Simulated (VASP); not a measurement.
# Na (P6_3/mmc) in VASP: further runs

Runs on Na. Level: PBEsol. Tasks: single point.

Everything below comes from runs of VASP 6.6.1. Logs are shortened: lines on timing, memory, paths and dates and some standing lists are left out, and cuts for length are marked.

### Step 1. The cell of the first run

Symmetry: P6_3/mmc, No. 194, hexagonal system. The conventional cell has a = 2.848 Å, b = 2.848 Å, c = 9.104 Å, α = 90.00°, β = 90.00°, γ = 120.00°. Within 3.7 Å of Na (site symmetry -6m2) lie 12 Na at 2.81 to 2.85 Å. Within 3.7 Å of Na (site symmetry -3m) lie 12 Na at 2.81 to 2.85 Å.

This isn't the form of Na at room conditions, which is bcc.

### Step 2. Single point, PBEsol

Input file INCAR:

```
  PREC = Accurate
  ENCUT = 520
  EDIFF = 1E-7
  ISMEAR = -1
  SIGMA = 0.05
  LREAL = False
  LASPH = True
  NELM = 100
  ALGO = Normal
  ISIF = 2
  LWAVE = False
  LCHARG = False
  GGA = PS
  NBANDS = 22
```

Input file KPOINTS:

```
regular mesh
0
Gamma
  8 8 3
```

Input file POSCAR:

```
Na
1.0
    2.8477547098      0.0000000000      0.0000000000
   -1.4238773549      2.4662279224      0.0000000000
    0.0000000000      0.0000000000      9.1044163403
Na
4
Direct
    0.6666666667      0.3333333333      0.7500000000
    0.0000000000      0.0000000000      0.5000000000
    0.3333333333      0.6666666667      0.2500000000
    0.0000000000      0.0000000000      0.0000000000
```

Potentials or basis: VASP PAW PBE potentials, release 64 (Na_pv).

Started as:

```console
$ cat potpaw_PBE.64/Na_pv/POTCAR > POTCAR
$ mpirun -np 1 vasp_std > vasp.out
```

OUTCAR:

```text
PREC = Accurate
   ENCUT = 520
   EDIFF = 1E-7
   ISMEAR = -1
   LREAL = False
   LASPH = True
   NELM = 100
   ISIF = 2
   GGA = PS

 ion  position               nearest neighbor table
   1  0.667  0.333  0.750-
   2  0.000  0.000  0.500-
   3  0.333  0.667  0.250-
   4  0.000  0.000  0.000-

  LATTYP: Found a hexagonal cell.
 ALAT       =     2.8477547098
 C/A-ratio  =     3.1970507533

  Lattice vectors:

 A1 = (   2.8477547098,   0.0000000000,   0.0000000000)
 A2 = (  -1.4238773549,   2.4662279224,   0.0000000000)
 A3 = (   0.0000000000,   0.0000000000,   9.1044163403)

Analysis of symmetry for initial positions (statically):
=====================================================================
 Subroutine PRICEL returns:
 Original cell was already a primitive cell.

 Routine SETGRP: Setting up the symmetry group for a
 hexagonal supercell.

 Subroutine GETGRP returns: Found 24 space group operations
 (whereof 12 operations were pure point group operations)
 out of a pool of 24 trial point group operations.

The static configuration has the point symmetry D_3d.
 The point group associated with its full space group is D_6h.

Analysis of symmetry for dynamics (positions and initial velocities):
=====================================================================
 Subroutine PRICEL returns:
 Original cell was already a primitive cell.

 Routine SETGRP: Setting up the symmetry group for a
 hexagonal supercell.

 Subroutine GETGRP returns: Found 24 space group operations
 (whereof 12 operations were pure point group operations)
 out of a pool of 24 trial point group operations.

The dynamic configuration has the point symmetry D_3d.
 The point group associated with its full space group is D_6h.

 Subroutine INISYM returns: Found 24 space group operations
 (whereof 12 operations are pure point group operations),
 and found     1 'primitive' translations

----------------------------------------------------------------------------------------

                                     Primitive cell

  volume of cell :      63.9422

  direct lattice vectors                    reciprocal lattice vectors
     2.847754710  0.000000000  0.000000000     0.351153839  0.202738764  0.000000000
    -1.423877355  2.466227922  0.000000000     0.000000000  0.405477527  0.000000000
     0.000000000  0.000000000  9.104416340     0.000000000  0.000000000  0.109836805

  length of vectors
     2.847754710  2.847754710  9.104416340     0.405477527  0.405477527  0.109836805

  position of ions in fractional coordinates (direct lattice)
     0.666666667  0.333333333  0.750000000
     0.000000000  0.000000000  0.500000000
     0.333333333  0.666666667  0.250000000
     0.000000000  0.000000000  0.000000000

  ion indices of the primitive-cell ions
   primitive index   ion index
                 1           1
                 2           2
                 3           3
                 4           4

----------------------------------------------------------------------------------------

 KPOINTS: regular mesh

Automatic generation of k-mesh.
 Grid dimensions read from file:
 generate k-points for:    8    8    3

 Generating k-lattice:

  Cartesian coordinates                     Fractional coordinates (reciprocal lattice)
     0.043894230  0.025342345  0.000000000     0.125000000  0.000000000  0.000000000
     0.000000000  0.050684691  0.000000000     0.000000000  0.125000000  0.000000000
     0.000000000  0.000000000  0.036612268     0.000000000  0.000000000  0.333333333

  Length of vectors
     0.050684691  0.050684691  0.036612268

  Shift w.r.t. Gamma in fractional coordinates (k-lattice)
     0.000000000  0.000000000  0.000000000

 Subroutine IBZKPT returns following result:
 ===========================================

 Found     20 irreducible k-points:

 Following reciprocal coordinates:
            Coordinates               Weight
  0.000000  0.000000  0.000000      1.000000
  0.125000  0.000000  0.000000      6.000000
  0.250000  0.000000  0.000000      6.000000
  0.375000  0.000000  0.000000      6.000000
  0.500000  0.000000  0.000000      3.000000
  0.125000  0.125000  0.000000      6.000000
[... 12 lines left out ...]
  0.250000  0.250000  0.333333     12.000000
  0.375000  0.250000  0.333333     12.000000
   k-points           NKPTS =     20   k-points in BZ     NKDIM =     20   number of bands    NBANDS=     22
   number of dos      NEDOS =    301   number of ions     NIONS =      4
   total plane-waves  NPLWV =  40320
   dimension x,y,z NGX =    24 NGY =   24 NGZ =   70
   dimension x,y,z NGXF=    48 NGYF=   48 NGZF=  140
   ions per type =               4
   NGX,Y,Z   is equivalent  to a cutoff of  14.01, 14.01, 12.78 a.u.
   NGXF,Y,Z  is equivalent  to a cutoff of  28.02, 28.02, 25.56 a.u.
 SYSTEM =  unknown system
   PREC   = accura    normal or accurate (medium, high low for compatibility)
   ISTART =      0    job   : 0-new  1-cont  2-samecut
   ICHARG =      2    charge: 1-file 2-atom 10-const
   ISPIN  =      1    spin polarized calculation?
   LNONCOLLINEAR =      F non collinear calculations
   LSORBIT =      F    spin-orbit coupling
   LASPH  =      T    aspherical Exc in radial PAW
   ENCUT  =  520.0 eV  38.22 Ry    6.18 a.u.   5.29  5.29 16.93*2*pi/ulx,y,z
   NELM   =    100;   NELMIN=  2; NELMDL= -5     # of ELM steps
   EDIFF  = 0.1E-06   stopping-criterion for ELM
   LREAL  =      F    real-space projection
   EDIFFG = 0.1E-05   stopping-criterion for IOM
   NSW    =      0    number of steps for IOM
   IBRION =     -1    ionic relax: 0-MD 1-quasi-New 2-CG
   NFREE  =      0    steps in history (QN), initial steepest desc. (CG)
   ISIF   =      2    stress and relaxation
   ISYM   =      2    0-nonsym 1-usesym 2-fastsym
   POTIM  = 0.5000    time-step for ionic-motion
   TEBEG  =    0.0;   TEEND  =   0.0 temperature during run
   PSTRESS=    0.0 pullay stress
   NELECT =      28.0000    total number of electrons
   NUPDOWN=      -1.0000    fix difference up-down
   EMIN   =  10.00;   EMAX   =-10.00  energy-range for DOS
   EFERMI =   0.00;   METHOD = LEGACY
   ISMEAR =    -1;   SIGMA  =   0.05  broadening in eV -4-tet -1-fermi 0-gaus
   EFERMI_NEDOS =   21; number of points for ismear=-14 and -15
   IALGO  =     38    algorithm
   IMIX   =      4    mixing-type and parameters
     AMIX     =   0.40;   BMIX     =  1.00
     AMIX_MAG =   1.60;   BMIX_MAG =  1.00
  volume/ion in A,a.u.               =      15.99       107.88
  Fermi-wavevector in a.u.,A,eV,Ry     =   1.243173  2.349256 21.027517  1.545479
  Thomas-Fermi vector in A             =   2.377495
   LORBIT       =      0    0 simple, 1 ext, 2 COOP (PROOUT), +10 PAW based schemes
   GGA     = PS    functional components
   LHFCALC =     F    Hartree Fock is set to
   AEXX    =    0.0000 exact exchange contribution
   IVDW    =     0    specifies the selected vdW correction
   LEPSILON=     F    determine dielectric tensor
   LRPA    =     F    only Hartree local field effects (RPA)
 non-spin polarized calculation
  energy-cutoff  :      520.00
  volume of cell :       63.94
 maximum number of plane-waves:      1737
 NGX is ok and might be reduce to    24

 number of electron      28.0000023 magnetization

 Free energy of the ion-electron system (eV)
  ---------------------------------------------------
  ext. energy  EPLUGINS =         0.00000000
  ---------------------------------------------------
  free energy    TOTEN  =        -1.67913029 eV

  energy without entropy =       -1.66939426  energy(sigma->0) =       -1.67426227

 E-fermi :   4.3307     XC(G=0):  -9.2646

 val. band max:        4.0545557659   @ k =   0.2500   0.2500   0.3333
 cond. band min:       4.3851377290   @ k =   0.3750   0.1250   0.3333
 fundamental gap:      0.3305819631
 Fermi energy:         4.3306570051

 k-point     1 :       0.0000    0.0000    0.0000
  band No.  band energies     occupation
      1     -21.1514      2.00000
      2     -20.8962      2.00000
      3     -20.8943      2.00000
      4     -20.6928      2.00000
      5     -20.6928      2.00000
      6     -20.6614      2.00000
[... 14 lines left out ...]
     21      19.4040      0.00000
     22      20.2058      0.00000

 k-point     2 :       0.1250    0.0000    0.0000
  band No.  band energies     occupation
      1     -21.1234      2.00000
      2     -20.9073      2.00000
      3     -20.9053      2.00000
      4     -20.7445      2.00000
      5     -20.7095      2.00000
      6     -20.7014      2.00000
[... 14 lines left out ...]
     21      16.8015      0.00000
     22      16.8548      0.00000

 k-point     3 :       0.2500    0.0000    0.0000
  band No.  band energies     occupation
      1     -21.0526      2.00000
      2     -20.9711      2.00000
      3     -20.9605      2.00000
      4     -20.8608      2.00000
      5     -20.8352      2.00000
      6     -20.7476      2.00000
[... 14 lines left out ...]
     21      14.4937      0.00000
     22      14.4977      0.00000

 k-point     4 :       0.3750    0.0000    0.0000
  band No.  band energies     occupation
      1     -21.0771      2.00000
      2     -21.0701      2.00000
      3     -20.9757      2.00000
      4     -20.9625      2.00000
      5     -20.9382      2.00000
      6     -20.7837      2.00000
[... 14 lines left out ...]
     21      12.9090      0.00000
     22      13.4122      0.00000

 k-point     5 :       0.5000    0.0000    0.0000
  band No.  band energies     occupation
      1     -21.1266      2.00000
      2     -21.1114      2.00000
      3     -21.0266      2.00000
      4     -21.0091      2.00000
      5     -20.8613      2.00000
      6     -20.8228      2.00000
[... 317 lines left out ...]
 k-point    18 :       0.3750    0.1250    0.3333
  band No.  band energies     occupation
      1     -21.0810      2.00000
      2     -21.0683      2.00000
      3     -21.0254      2.00000
      4     -21.0155      2.00000
      5     -20.8549      2.00000
      6     -20.8314      2.00000
[... 14 lines left out ...]
     21      11.3956      0.00000
     22      12.0940      0.00000

 k-point    19 :       0.2500    0.2500    0.3333
  band No.  band energies     occupation
      1     -21.0320      2.00000
      2     -21.0285      2.00000
      3     -21.0064      2.00000
      4     -20.9894      2.00000
      5     -20.8781      2.00000
      6     -20.8668      2.00000
[... 14 lines left out ...]
     21      11.0020      0.00000
     22      12.1216      0.00000

 k-point    20 :       0.3750    0.2500    0.3333
  band No.  band energies     occupation
      1     -21.0395      2.00000
      2     -21.0313      2.00000
      3     -20.9953      2.00000
      4     -20.9831      2.00000
      5     -20.9066      2.00000
      6     -20.8968      2.00000
[... 14 lines left out ...]
     21      10.4273      0.00000
     22      10.7392      0.00000

------------------------ aborting loop because EDIFF is reached ----------------------------------------

  FORCE on cell =-STRESS in cart. coord.  units (eV):
  Direction    XX          YY          ZZ          XY          YZ          ZX
  --------------------------------------------------------------------------------------
  -------------------------------------------------------------------------------------
  Total       12.0289326     12.0289325     12.0070554      0.0000000      0.0000000      0.0000000
  in kB      301.4045285    301.4045285    300.8563620      0.0000000      0.0000000      0.0000000
  external PRESSURE =     301.2218064 kB  Pullay stress =       0.0000000 kB

 VOLUME and BASIS-vectors are now :
 -----------------------------------------------------------------------------
  energy-cutoff  :      520.00
  volume of cell :       63.94
      direct lattice vectors                 reciprocal lattice vectors
     2.847754710  0.000000000  0.000000000     0.351153839  0.202738764  0.000000000
    -1.423877355  2.466227922  0.000000000     0.000000000  0.405477527  0.000000000
     0.000000000  0.000000000  9.104416340     0.000000000  0.000000000  0.109836805

 POSITION                                       TOTAL-FORCE (eV/Angst)
 -----------------------------------------------------------------------------------
      1.42388      0.82208      6.82831         0.000000      0.000000      0.000000
      0.00000      0.00000      4.55221        -0.000000      0.000000      0.000000
     -0.00000      1.64415      2.27610         0.000000      0.000000      0.000000
      0.00000      0.00000      0.00000        -0.000000      0.000000      0.000000
 -----------------------------------------------------------------------------------
    total drift:                               -0.000000      0.000000      0.000000

  FREE ENERGIE OF THE ION-ELECTRON SYSTEM (eV)
  ---------------------------------------------------
  free  energy   TOTEN  =        -1.6791302881 eV

  energy  without entropy=       -1.6693942600  energy(sigma->0) =       -1.67426227
```

Wall time 49 s (1 thread of Intel Xeon 8259CL, shared host); peak memory 0.15 GiB.

What came out:

```yaml
Free_energy: -1.6791 eV
Pressure: 30.1 GPa
Band_gap_on_the_k_mesh: zero (bands 14 and 15 overlap by 5.17 eV)
```

Caveat: the cell stands under pressure; the PAW data sets were made with another functional, which shifts forces and pressure a little.

(Continued in part 2 of 2.)

The gap in the log of VASP goes by the Fermi energy; the results here count the filled bands.